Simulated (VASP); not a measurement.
Here is a VASP 6.6.1 calculation.

The input INCAR:

```
ALGO = Normal
EDIFF = 1E-8
ENCUT = 500
GGA_COMPAT = F
IBRION = 8
ISIF = 2
ISMEAR = 0
LASPH = T
LCHARG = T
LEPSILON = T
LREAL = F
LWAVE = F
NELM = 120
NSW = 1
PREC = Accurate
SIGMA = 0.01
```

KPOINTS

```
k-points
0
Gamma
  10 10 10
```

POSCAR

```
InP
1.0
    0.0000000000      2.9134368086      2.9134368086
    2.9134368086      0.0000000000      2.9134368086
    2.9134368086      2.9134368086      0.0000000000
In P
1 1
Direct
    0.0000000000      0.0000000000      0.0000000000
    0.7500000000      0.7500000000      0.7500000000
```

Potentials or basis: VASP PAW LDA potentials, release 64 (In_d, P).

Run with:

```bash
$ cat potpaw_LDA.64/In_d/POTCAR potpaw_LDA.64/P/POTCAR > POTCAR
$ mpirun -np 1 vasp_std > vasp.out
```

(1) What does it give for the electronic dielectric tensor (diagonal)?

(2) What does it give for the Born charges (mean of the diagonal)?

(3) Predict the highest phonon frequency at Γ, LO-TO splitting left out.

Results:

(1) 14.33.

(2) In +2.52; P -2.52 e.

(3) 303 cm⁻¹.

Cost: the LDA phonon run behind this took 19 min (wall time) on one MPI rank of Intel Xeon (Emerald Rapids). The host was shared with other jobs, which can slow a run.
